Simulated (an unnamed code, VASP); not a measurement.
# SiC3: VASP beside the unnamed code

Contents of INCAR:

```
  PREC = Accurate
  ENCUT = 600
  EDIFF = 1E-6
  ISMEAR = 0
  SIGMA = 0.1
  LREAL = False
  LASPH = True
  NELM = 200
  ALGO = Normal
  ISIF = 2
  LWAVE = False
  LCHARG = True
  ISPIN = 2
  MAGMOM = 0 0 1 1 1 1 1 1
  LORBIT = 11
  GGA = PE
  LELF = True
  LVHAR = True
  NBANDS = 30
  GGA_COMPAT = False
```

KPOINTS

```
regular mesh
0
Gamma
  4 4 4
```

The input POSCAR:

```
SiC3
1.0
    4.0397863940      0.0000000000      0.0000000000
   -0.0208290100      4.5508946474      0.0000000000
   -0.0235427464     -0.5521429521      5.2040069764
Si C
2 6
Direct
    0.9938011649      0.3206287101      0.1726684737
    0.0061988351      0.6793712899      0.8273315263
    0.4986995259      0.5906557247      0.9099548785
    0.5013004741      0.4093442753      0.0900451215
    0.9996876036      0.9934288896      0.3619397043
    0.9994617645      0.2574323390      0.8054141775
    0.0003123964      0.0065711104      0.6380602957
    0.0005382355      0.7425676610      0.1945858225
```

Input for the unnamed code:

```yaml
crystal:
  lattice:
    - [4.039786394, 0.0, 0.0]
    - [-0.02082901, 4.5508946474, 0.0]
    - [-0.0235427464, -0.5521429521, 5.2040069764]
  atoms:
    - { symbol: Si, position: [0.9938011649, 0.3206287101, 0.1726684737] }
    - { symbol: Si, position: [0.0061988351, 0.6793712899, 0.8273315263] }
    - { symbol: C, position: [0.4986995259, 0.5906557247, 0.9099548785], spin: 1.0 }
    - { symbol: C, position: [0.5013004741, 0.4093442753, 0.0900451215], spin: 1.0 }
    - { symbol: C, position: [0.9996876036, 0.9934288896, 0.3619397043], spin: 1.0 }
    - { symbol: C, position: [0.9994617645, 0.257432339, 0.8054141775], spin: 1.0 }
    - { symbol: C, position: [0.0003123964, 0.0065711104, 0.6380602957], spin: 1.0 }
    - { symbol: C, position: [0.0005382355, 0.742567661, 0.1945858225], spin: 1.0 }
basis:
  ecutwfc: 420
kpoints:
  mp_grid: { grid: [4, 4, 4] }
hamiltonian:
  xc: pbe
scf:
  occupations: { method: gaussian, width: 0.1 }
  lower_state_search: "off"
output:
  forces: true
  stress: true
  eigenvalues: true
  populations: true
magnetization:
  spin_polarized: true
```

Change from the starting cell: the structure that the rattled Li3N type (P6/mmm, No. 191) fell into.

Alike in both runs: task single point; functional PBE; k mesh 4 × 4 × 4; occupations gaussian, width 0.1 eV; collinear spin.

|  | VASP | unnamed code |
| --- | --- | --- |
| version | VASP 6.6.1 | unnamed code |
| potentials or method | VASP PAW PBE potentials, release 64 (Si, C) | scalar-relativistic, plane waves, PAW |
| plane-wave cutoff (eV) | 600 | 420 |
| valence electrons in the cell | 32 | 32 |

```csv
,VASP,unnamed code,unnamed code less VASP
gap on the k mesh at the Fermi level (eV),none,none,-
pressure (GPa),0.1,0.1,+0.06
"traceless stress, the component that is largest in VASP (GPa)",-1.30,-1.23,+0.072
rms of the force components (eV/Å),0.235,0.204,-0.0311
net moment per atom (μB),0.00,0.00,0.000
```

Atom by atom the forces differ by 0.033 eV/Å (rms over components). A gap of «none» marks a metal or a gap that the smearing closes. The unnamed code's warnings: seeded moment not kept.

The k mesh is coarse, so the values compare programs but aren't converged.

Time and hardware:

|  | VASP | unnamed code |
| --- | --- | --- |
| wall time | not given | 42 s |
| run on | 1 core | 1 thread |
| processor | virtual AMD Turin | Arm Neoverse N1 |
| launch command | `mpirun -np 1 vasp_std > vasp.out` | `dft run input.yaml --threads 1 --pin off --max-ram 2560MiB --backend cpu --events-out ev --progress --plain --runs-dir out` |

Each run was timed once on a host shared with other jobs, which can slow it. A time includes anything else that the run computed. The unnamed code was a development build. These times show the scale of the cost.
